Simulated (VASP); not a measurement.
# Se (R-3) in VASP: relaxation of cell and atoms with PBE+D3(BJ)

Aim: the relaxation of cell and atoms of Se with PBE+D3(BJ).

Program: VASP 6.6.1. These are calculated values, not measurements. Logs are shortened: lines on timing, memory, paths and dates and some standing lists are left out, and cuts for length are marked.

## 1. The cell of the first run

The structure is trigonal, space group R-3 (No. 148). Conventional cell: a = 11.362 Å, b = 11.362 Å, c = 4.429 Å, α = 90.00°, β = 90.00°, γ = 120.00°. Se (site symmetry 1) has 2 Se at 2.36 Å within 3.1 Å.

## 2. Relaxation of cell and atoms, PBE+D3(BJ)

File INCAR:

```
  PREC = Accurate
  ENCUT = 600
  EDIFF = 1E-7
  ISMEAR = 0
  SIGMA = 0.02
  LREAL = F
  LASPH = T
  NELM = 80
  ALGO = Normal
  ISIF = 3
  LWAVE = F
  LCHARG = F
  GGA = PE
  IVDW = 12
  IBRION = 2
  NSW = 90
  EDIFFG = -0.02
```

File KPOINTS:

```
Automatic mesh
0
Gamma
  6 6 6
```

File POSCAR:

```
Se
1.0
    5.6810000000      3.2799268793      1.4763333333
   -5.6810000000      3.2799268793      1.4763333333
    0.0000000000     -6.5598537585      1.4763333333
Se
6
Direct
    0.2806600000      0.1625100000      0.9181800000
    0.9181800000      0.2806600000      0.1625100000
    0.1625100000      0.9181800000      0.2806600000
    0.7193400000      0.8374900000      0.0818200000
    0.0818200000      0.7193400000      0.8374900000
    0.8374900000      0.0818200000      0.7193400000
```

Potentials or basis: VASP PAW PBE potentials, release 64 (Se).

On the command line:

```
$ cat potpaw_PBE.64/Se/POTCAR > POTCAR
$ mpirun -np 1 vasp_std > vasp.out
```

OUTCAR:

```text
PREC = Accurate
   ENCUT = 600
   EDIFF = 1E-7
   ISMEAR = 0
   LREAL = F
   LASPH = T
   NELM = 80
   ISIF = 3
   GGA = PE
   IVDW = 12
   IBRION = 2
   NSW = 90
   EDIFFG = -0.02
 IVDW          = 12

 ion  position               nearest neighbor table
   1  0.281  0.163  0.918-   6 2.36   5 2.36
   2  0.918  0.281  0.163-   6 2.36   4 2.36
   3  0.163  0.918  0.281-   5 2.36   4 2.36
   4  0.719  0.837  0.082-   3 2.36   2 2.36
   5  0.082  0.719  0.837-   3 2.36   1 2.36
   6  0.837  0.082  0.719-   2 2.36   1 2.36

  LATTYP: Found a trigonal (rhomboedric) cell.
 ALAT       =     6.7239305056
 COS(alpha) =    -0.4276874498

  Lattice vectors:

 A1 = (   5.6810000000,   3.2799268793,   1.4763333333)
 A2 = (  -5.6810000000,   3.2799268793,   1.4763333333)
 A3 = (   0.0000000000,  -6.5598537585,   1.4763333333)

Analysis of symmetry for initial positions (statically):
=====================================================================
 Subroutine PRICEL returns:
 Original cell was already a primitive cell.

 Routine SETGRP: Setting up the symmetry group for a
 trigonal (rhombohedral) supercell.

 Subroutine GETGRP returns: Found  6 space group operations
 (whereof  6 operations were pure point group operations)
 out of a pool of 12 trial point group operations.

The static configuration has the point symmetry S_6 .

Analysis of symmetry for dynamics (positions and initial velocities):
=====================================================================
 Subroutine PRICEL returns:
 Original cell was already a primitive cell.

 Routine SETGRP: Setting up the symmetry group for a
 trigonal (rhombohedral) supercell.

 Subroutine GETGRP returns: Found  6 space group operations
 (whereof  6 operations were pure point group operations)
 out of a pool of 12 trial point group operations.

The dynamic configuration has the point symmetry S_6 .

 Subroutine INISYM returns: Found  6 space group operations
 (whereof  6 operations are pure point group operations),
 and found     1 'primitive' translations

----------------------------------------------------------------------------------------

                                     Primitive cell

  volume of cell :     165.0535

  direct lattice vectors                    reciprocal lattice vectors
     5.681000000  3.279926879  1.476333333     0.088012674  0.050814141  0.225784601
    -5.681000000  3.279926879  1.476333333    -0.088012674  0.050814141  0.225784601
     0.000000000 -6.559853759  1.476333333     0.000000000 -0.101628282  0.225784601

  length of vectors
     6.723930506  6.723930506  6.723930506     0.247602492  0.247602492  0.247602492

  position of ions in fractional coordinates (direct lattice)
     0.280660000  0.162510000  0.918180000
     0.918180000  0.280660000  0.162510000
     0.162510000  0.918180000  0.280660000
     0.719340000  0.837490000  0.081820000
     0.081820000  0.719340000  0.837490000
     0.837490000  0.081820000  0.719340000

  ion indices of the primitive-cell ions
   primitive index   ion index
                 1           1
                 2           2
                 3           3
                 4           4
                 5           5
                 6           6

----------------------------------------------------------------------------------------

 KPOINTS: Automatic mesh

Automatic generation of k-mesh.
 Grid dimensions read from file:
 generate k-points for:    6    6    6

 Generating k-lattice:

  Cartesian coordinates                     Fractional coordinates (reciprocal lattice)
     0.014668779  0.008469023  0.037630767     0.166666667  0.000000000  0.000000000
    -0.014668779  0.008469023  0.037630767     0.000000000  0.166666667  0.000000000
     0.000000000 -0.016938047  0.037630767     0.000000000  0.000000000  0.166666667

  Length of vectors
     0.041267082  0.041267082  0.041267082

  Shift w.r.t. Gamma in fractional coordinates (k-lattice)
     0.000000000  0.000000000  0.000000000

 Subroutine IBZKPT returns following result:
 ===========================================

 Found     40 irreducible k-points:

 Following reciprocal coordinates:
            Coordinates               Weight
  0.000000  0.000000  0.000000      1.000000
  0.166667  0.000000 -0.000000      6.000000
  0.333333  0.000000  0.000000      6.000000
  0.500000 -0.000000  0.000000      3.000000
  0.166667  0.166667 -0.000000      6.000000
  0.333333  0.166667  0.000000      6.000000
[... 16 lines left out ...]
  0.333333  0.333333  0.166667      6.000000
  0.500000  0.333333  0.166667      6.000000
 [... further k-points ...]
   k-points           NKPTS =     40   k-points in BZ     NKDIM =     40   number of bands    NBANDS=     22
   number of dos      NEDOS =    301   number of ions     NIONS =      6
   total plane-waves  NPLWV = 157464
   dimension x,y,z NGX =    54 NGY =   54 NGZ =   54
   dimension x,y,z NGXF=   108 NGYF=  108 NGZF=  108
   ions per type =               6
   NGX,Y,Z   is equivalent  to a cutoff of  13.35, 13.35, 13.35 a.u.
   NGXF,Y,Z  is equivalent  to a cutoff of  26.70, 26.70, 26.70 a.u.
 SYSTEM =  unknown system
   PREC   = accura    normal or accurate (medium, high low for compatibility)
   ISTART =      0    job   : 0-new  1-cont  2-samecut
   ICHARG =      2    charge: 1-file 2-atom 10-const
   ISPIN  =      1    spin polarized calculation?
   LNONCOLLINEAR =      F non collinear calculations
   LSORBIT =      F    spin-orbit coupling
   LASPH  =      T    aspherical Exc in radial PAW
   ENCUT  =  600.0 eV  44.10 Ry    6.64 a.u.  13.43 13.43 13.43*2*pi/ulx,y,z
   NELM   =     80;   NELMIN=  2; NELMDL= -5     # of ELM steps
   EDIFF  = 0.1E-06   stopping-criterion for ELM
   LREAL  =      F    real-space projection
   EDIFFG = -.2E-01   stopping-criterion for IOM
   NSW    =     90    number of steps for IOM
   IBRION =      2    ionic relax: 0-MD 1-quasi-New 2-CG
   NFREE  =      1    steps in history (QN), initial steepest desc. (CG)
   ISIF   =      3    stress and relaxation
   ISYM   =      2    0-nonsym 1-usesym 2-fastsym
   POTIM  = 0.5000    time-step for ionic-motion
   TEBEG  =    0.0;   TEEND  =   0.0 temperature during run
   PSTRESS=    0.0 pullay stress
   NELECT =      36.0000    total number of electrons
   NUPDOWN=      -1.0000    fix difference up-down
   EMIN   =  10.00;   EMAX   =-10.00  energy-range for DOS
   EFERMI =   0.00;   METHOD = LEGACY
   ISMEAR =     0;   SIGMA  =   0.02  broadening in eV -4-tet -1-fermi 0-gaus
   EFERMI_NEDOS =   21; number of points for ismear=-14 and -15
   IALGO  =     38    algorithm
   IMIX   =      4    mixing-type and parameters
     AMIX     =   0.40;   BMIX     =  1.00
     AMIX_MAG =   1.60;   BMIX_MAG =  1.00
  volume/ion in A,a.u.               =      27.51       185.64
  Fermi-wavevector in a.u.,A,eV,Ry     =   0.985449  1.862228 13.212748  0.971110
  Thomas-Fermi vector in A             =   2.116757
   LORBIT       =      0    0 simple, 1 ext, 2 COOP (PROOUT), +10 PAW based schemes
   GGA     = PE    functional components
   LHFCALC =     F    Hartree Fock is set to
   AEXX    =    0.0000 exact exchange contribution
   IVDW    =    12    specifies the selected vdW correction
   LEPSILON=     F    determine dielectric tensor
   LRPA    =     F    only Hartree local field effects (RPA)
 conjugate gradient relaxation of ions
 non-spin polarized calculation
 Gauss-broadening in eV      SIGMA  =   0.02
  energy-cutoff  :      600.00
  volume of cell :      165.05
 maximum number of plane-waves:      5549
 NGX is ok and might be reduce to    54

--------------------------------------- Ionic step        1  -------------------------------------------

 number of electron      36.0000000 magnetization

 Free energy of the ion-electron system (eV)
  ---------------------------------------------------
  ext. energy  EPLUGINS =         0.00000000
  ---------------------------------------------------
  free energy    TOTEN  =       -20.69756755 eV

  energy without entropy =      -20.69756755  energy(sigma->0) =      -20.69756755

------------------------ aborting loop because EDIFF is reached ----------------------------------------

 Edisp (eV)   -1.87056

 E8    (eV) :    -0.7694

  FORCE on cell =-STRESS in cart. coord.  units (eV):
  Direction    XX          YY          ZZ          XY          YZ          ZX
  --------------------------------------------------------------------------------------
  -------------------------------------------------------------------------------------
  Total       1.07634     1.07634     0.47289     0.00000     0.00000     0.00000
  in kB      10.44805    10.44805     4.59036     0.00000     0.00000     0.00000
  external pressure =        8.50 kB  Pullay stress =        0.00 kB
[... 109 lines left out ...]
  FREE ENERGIE OF THE ION-ELECTRON SYSTEM (eV)
  ---------------------------------------------------
  free  energy   TOTEN  =       -22.5971778629 eV

  energy  without entropy=      -22.5971778629  energy(sigma->0) =      -22.59717786

[... ionic steps 4 to 19 ...]

--------------------------------------- Ionic step       20  -------------------------------------------

 number of electron      36.0000000 magnetization

------------------------ aborting loop because EDIFF is reached ----------------------------------------

 Edisp (eV)   -2.07817

 E8    (eV) :    -0.8560
[... 77 lines left out ...]
  energy  without entropy=      -22.7281786298  energy(sigma->0) =      -22.72817863

--------------------------------------- Ionic step       22  -------------------------------------------

 number of electron      35.9999999 magnetization

 Free energy of the ion-electron system (eV)
  ---------------------------------------------------
  ext. energy  EPLUGINS =         0.00000000
  ---------------------------------------------------
  free energy    TOTEN  =       -20.66000959 eV

  energy without entropy =      -20.66000959  energy(sigma->0) =      -20.66000959

 E-fermi :   3.2391     XC(G=0):  -9.2795

 val. band max:        3.1505911361   @ k =   0.5000  -0.0000   0.0000
 cond. band min:       4.1540253168   @ k =  -0.1667   0.1667   0.1667
 fundamental gap:      1.0034341807
 Fermi energy:         3.2390990890

 k-point     1 :       0.0000    0.0000    0.0000
  band No.  band energies     occupation
      1     -12.5945      2.00000
      2     -10.4207      2.00000
      3     -10.4207      2.00000
      4      -8.7475      2.00000
      5      -8.7475      2.00000
      6      -7.7834      2.00000
[... 574 lines left out ...]
      6      -6.9923      2.00000
[... 14 lines left out ...]
     21       5.1543      0.00000
     22       6.0594      0.00000

 [... further k-points ...]

------------------------ aborting loop because EDIFF is reached ----------------------------------------

 Edisp (eV)   -2.06833

 E8    (eV) :    -0.8518

  FORCE on cell =-STRESS in cart. coord.  units (eV):
  Direction    XX          YY          ZZ          XY          YZ          ZX
  --------------------------------------------------------------------------------------
  -------------------------------------------------------------------------------------
  Total       0.00468     0.00468    -0.00339     0.00000    -0.00000     0.00000
  in kB       0.04975     0.04975    -0.03612     0.00001    -0.00000     0.00000
  external pressure =        0.02 kB  Pullay stress =        0.00 kB
[... 21 lines left out ...]
  FREE ENERGIE OF THE ION-ELECTRON SYSTEM (eV)
  ---------------------------------------------------
  free  energy   TOTEN  =       -22.7283361216 eV

  energy  without entropy=      -22.7283361216  energy(sigma->0) =      -22.72833612

 reached required accuracy - stopping structural energy minimisation
```

It took 31 min on 1 thread of AMD EPYC 9R45 (Zen 5), shared host; peak memory 0.47 GiB.

Results:

```yaml
Free_energy: -22.7283 eV
Relaxed_volume: 25.10 Å³/atom
Relaxed_cell: a = 6.438 Å, b = 6.438 Å, c = 6.438 Å, α = 114.91°, β = 114.91°, γ = 114.91°
Space_group_after_relaxing_to_0.1_Å: R-3 (No. 148)
Energy_gained_by_relaxing: 26.7 meV/atom
Ionic_steps: 22
Pressure_after_relaxing: 0.0 GPa
Largest_force_after_relaxing: 0.016 eV/Å
Band_gap_on_the_k_mesh: 1.00 eV (least direct gap 1.09 eV)
Dispersion_energy_per_atom: -0.345 eV
```

Forces in eV/Å, atoms in the order of the input:
```
Se  -0.016  0.000 -0.004
Se   0.008 -0.014 -0.004
Se   0.008  0.014 -0.004
Se   0.016  0.000  0.004
Se  -0.008  0.014  0.004
Se  -0.008 -0.014  0.004
```

Step by step:
```
step  energy change (eV)  largest force (eV/Å)  pressure (GPa)  volume (Å³)
   1              0.0000                0.5220            0.85       165.05
   2             -0.0167                0.1606           -1.85       168.56
   3             -0.0291                0.1502           -0.83       167.14
   4             -0.0518                0.1492           -0.73       164.79
   5             -0.1068                0.1561           -0.24       157.87
   6             -0.1249                0.2152            1.94       144.60
   7             -0.1360                0.1882            0.84       149.98
   8             -0.1482                0.0904           -0.02       149.77
   9             -0.1485                0.1034           -0.21       149.73
  10             -0.1516                0.0866           -0.10       149.10
  11             -0.1548                0.0353            0.27       147.36
  12             -0.1549                0.0426            0.21       147.61
  13             -0.1565                0.0500            0.04       148.21
  14             -0.1571                0.0895           -0.43       150.00
  15             -0.1576                0.0723           -0.25       149.30
  16             -0.1585                0.0554           -0.16       149.36
  17             -0.1593                0.0274            0.01       149.47
  18             -0.1594                0.0224            0.07       149.50
  19             -0.1595                0.0224            0.05       149.61
  20             -0.1597                0.0228            0.01       149.94
  21             -0.1601                0.0241           -0.07       150.59
  22             -0.1602                0.0162            0.00       150.58
```

Final structure:
```
Se
1.0
     5.42743    3.13352    1.47566
    -5.42742    3.13353    1.47566
     0.00000   -6.26705    1.47566
Se
6
Direct
  0.30555 0.16926 0.91643
  0.91643 0.30555 0.16926
  0.16926 0.91643 0.30555
  0.69445 0.83074 0.08357
  0.08357 0.69445 0.83074
  0.83074 0.08357 0.69445
```
